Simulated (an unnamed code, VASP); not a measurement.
One calculation of YSn3, two programs

File INCAR:

```
PREC = Accurate
ENCUT = 520
EDIFF = 1E-8
ISMEAR = -1
SIGMA = 0.05
LREAL = F
LASPH = T
NELM = 80
ALGO = Normal
ISIF = 2
LWAVE = F
LCHARG = F
GGA = PS
LEFG = T
NBANDS = 34
```

KPOINTS

```
Automatic mesh
0
Gamma
  8 8 8
```

POSCAR

```
YSn3
1.0
    4.6029382155      0.0000000000      0.0000000000
    0.0000000000      4.6029382155      0.0000000000
    0.0000000000      0.0000000000      4.6029382155
Y Sn
1 3
Direct
    0.0000000000      0.0000000000      0.0000000000
    0.0000000000      0.5000000000      0.5000000000
    0.5000000000      0.0000000000      0.5000000000
    0.5000000000      0.5000000000      0.0000000000
```

Input for the unnamed code:

```yaml
crystal:
  lattice:
    - [4.6029382155, 0.0, 0.0]
    - [0.0, 4.6029382155, 0.0]
    - [0.0, 0.0, 4.6029382155]
  atoms:
    - { symbol: "Y", position: [0.0, 0.0, 0.0] }
    - { symbol: Sn, position: [0.0, 0.5, 0.5] }
    - { symbol: Sn, position: [0.5, 0.0, 0.5] }
    - { symbol: Sn, position: [0.5, 0.5, 0.0] }
kpoints:
  mp_grid: { grid: [8, 8, 8] }
scf:
  occupations: { method: fermi_dirac, width: 0.05 }
hamiltonian:
  xc: pbesol
  pseudopotentials: { kind: all_electron, datasets: crystal }
output:
  forces: true
  stress: true
  eigenvalues: true
  efg: { contact_densities: true }
```

Alike in both runs: task electric field gradients; functional PBEsol; k mesh 8 × 8 × 8; occupations fermi-dirac, width 0.05 eV; no spin polarisation.

```csv
,VASP,unnamed code
version,VASP 6.6.1,unnamed code
potentials or method,"VASP PAW PBE potentials, release 64 (Y_sv, Sn_d), cutoff 520 eV","all-electron PAW with datasets made for the crystal, scalar-relativistic"
```

|  | VASP | unnamed code | unnamed code less VASP |
| --- | --- | --- | --- |
| pressure (GPa) | 1.8 | 1.9 | +0.07 |
| size of Vzz on the site where it differs most (V/Å²) | 139.6 | 144.3 | +4.62 |

VASP's potentials were made for PBE, not for PBEsol. The unnamed code ran all-electron here, and VASP with PAW potentials.

Run times:

|  | unnamed code | VASP |
| --- | --- | --- |
| wall time | 17 s | not given |
| run on | 1 thread | 1 core |
| processor | Arm Neoverse V1 | Intel Xeon 8481C |
| launch command | `dft run input.yaml --threads 1 --pin off --max-ram 4096MiB --backend cpu --events-out ev --progress --plain --runs-dir out` | `mpirun -np 1 vasp_std > vasp.out` |

Each run was timed once on a shared host, so it is rough. A time includes anything else that the run computed. The unnamed code was a development build. These times show the scale of the cost.
